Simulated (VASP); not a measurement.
Set up this calculation in VASP 6.6.1, as the native input.

```yaml
Task: single point
Functional: PBE
Potentials_or_basis: VASP PAW PBE potentials, release 64 (Fe, O)
Cutoff: 600 eV
k_mesh: 14 × 14 × 14
Occupations: gaussian, width 0.05 eV
Spin: no spin polarisation
Dipole_correction: no
Further_INCAR_settings: ALGO = Normal; EDIFF = 1e-06; NBANDS = 14
```

The structure of FeO lies in POSCAR:

```
FeO
1.0
    0.0000000000      2.1554000000      2.1554000000
    2.1554000000      0.0000000000      2.1554000000
    2.1554000000      2.1554000000      0.0000000000
Fe O
1 1
Direct
    0.0000000000      0.0000000000      0.0000000000
    0.5000000000      0.5000000000      0.5000000000
```

The input as run:

INCAR

```
ALGO     = Normal         # electronic algorithm
EDIFF    = 1E-6           # SCF threshold, eV
ENCUT    = 600            # plane-wave cutoff, eV
GGA      = PE             # functional
GGA_COMPAT= F            
ISIF     = 2              # what is computed and relaxed
ISMEAR   = 0              # smearing method
LASPH    = T              # aspherical terms in the spheres
LCHARG   = F              # write CHGCAR
LREAL    = F              # projectors in reciprocal space
LWAVE    = F              # write WAVECAR
NBANDS   = 14             # bands
NELM     = 120            # most SCF steps
PREC     = Accurate       # precision mode
SIGMA    = 0.05           # smearing width, eV
```

KPOINTS

```
k-points
0
Gamma
  14 14 14
```

Potentials or basis: VASP PAW PBE potentials, release 64 (Fe, O).

Run with:

```console
$ cat potpaw_PBE.64/Fe/POTCAR potpaw_PBE.64/O/POTCAR > POTCAR
$ mpirun -np 1 vasp_std > vasp.out
```

Results of the run:

| Item | Value |
| --- | --- |
| Pressure | -26.0 GPa |
| Band gap on the k mesh | zero (bands 7 and 8 overlap by 0.82 eV) |

Caveat: the cell stands under tension; the run has no spin polarisation; semilocal functionals often make such compounds metallic where correlation or magnetic order opens a gap, which also shifts bond lengths.

Run time: 36 s on 1 thread of Intel Xeon 8481C (shared host), peak memory 0.16 GiB.
